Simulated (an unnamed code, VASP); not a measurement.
## Two plane-wave programs on SbP3

```
Sb P
1.0
     5.31855    0.00000    0.00000
    -2.65927    4.60600    0.00000
     0.00000    0.00000    8.94796
Sb P
2 6
Direct
  0.33333 0.66667 0.50000
  0.33333 0.66667 0.00000
  0.13539 0.86112 0.75000
  0.13888 0.27427 0.75000
  0.72573 0.86461 0.75000
  0.72573 0.86112 0.25000
  0.13888 0.86461 0.25000
  0.13539 0.27427 0.25000
```

Alike in both runs: functional PBE; k mesh 6 × 6 × 4; occupations gaussian, width 0.1 eV; no spin polarisation.

The unnamed code relaxed the structure, and its values are those at the end. VASP's run is a single point on that final structure, the one shown.

```csv
,VASP,unnamed code
version,VASP 6.6.1,unnamed code
potentials or method,"VASP PAW PBE potentials, release 64 (Sb_d_GW, P)","scalar-relativistic, plane waves, PAW"
plane-wave cutoff (eV),500,420
valence electrons in the cell,60,60
```

|  | VASP | unnamed code | unnamed code less VASP |
| --- | --- | --- | --- |
| gap on the k mesh at the Fermi level (eV) | none | none | - |
| pressure (GPa) | 0.0 | 0.2 | +0.15 |
| rms of the force components (eV/Å) | 0.041 | 0.001 | -0.0400 |

A gap of «none» marks a metal or a gap that the smearing closes.

Spin-orbit coupling is off throughout.

Cost of the runs:

- unnamed code: 221 s of wall time on 1 thread of an Arm Neoverse V1, started by `dft run input.yaml --threads 1 --pin off --max-ram 2560MiB --backend cpu --events-out ev --progress --plain --runs-dir out`.

Each run was timed once on a host shared with other jobs, which can slow it. The unnamed code's time covers its whole relaxation, of 14 steps. The unnamed code was a development build.
